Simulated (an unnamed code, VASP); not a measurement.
## One calculation of Al2SbP, two programs

```
P Al Sb
1.0
     4.02981    0.00000    0.00000
     0.00000    4.02981    0.00000
     0.00000    0.00000    5.71356
P Al Sb
1 2 1
Direct
  0.00000 0.00000 0.00000
  0.00000 0.50000 0.77759
  0.50000 0.00000 0.22241
  0.50000 0.50000 0.50000
```

Alike in both runs: task single point; functional r2SCAN; k mesh 6 × 6 × 4; no spin polarisation.

|  | VASP | unnamed code |
| --- | --- | --- |
| version | VASP 6.6.1 | unnamed code |
| potentials or method | VASP PAW PBE potentials, release 64 (P, Al, Sb) | plane waves, PAW |
| plane-wave cutoff (eV) | 520 | 500 |
| occupations | gaussian, width 0.01 eV | fixed |
| valence electrons in the cell | 16 | 26 |

VASP gave:

```
gap on the k mesh at the Fermi level (eV) : 0.84
pressure (GPa)                            : 5.0
rms of the force components (eV/Å)        : 0.066
```

Q: Which values does the unnamed code return?

A: gap on the k mesh at the Fermi level (eV): 0.85; pressure (GPa): 5.0; rms of the force components (eV/Å): 0.041.

VASP's potentials were made for PBE, not for r2SCAN. VASP's potentials hold 16 valence electrons a cell and the unnamed code's 26, so a difference there can come from the potentials and not from the codes.

Neither program's run includes spin-orbit coupling.

Cost of the runs:

|  | VASP | unnamed code |
| --- | --- | --- |
| wall time | not given | 5.7 s |
| run on | 1 core | 2 threads |
| processor | Intel Xeon Platinum 8259CL (Skylake/Cascade Lake) | Arm Neoverse V2 |
| launch command | `mpirun -np 1 vasp_std > vasp.out` | `dft run input.yaml --threads 2 --pin off --max-ram 2764MiB --backend cpu --events-out ev --progress --plain --runs-dir out` |

Each time is that of a single run on a shared host, so it is rough. A time includes anything else that the run computed. The unnamed code was a development build. These times show the scale of the cost.
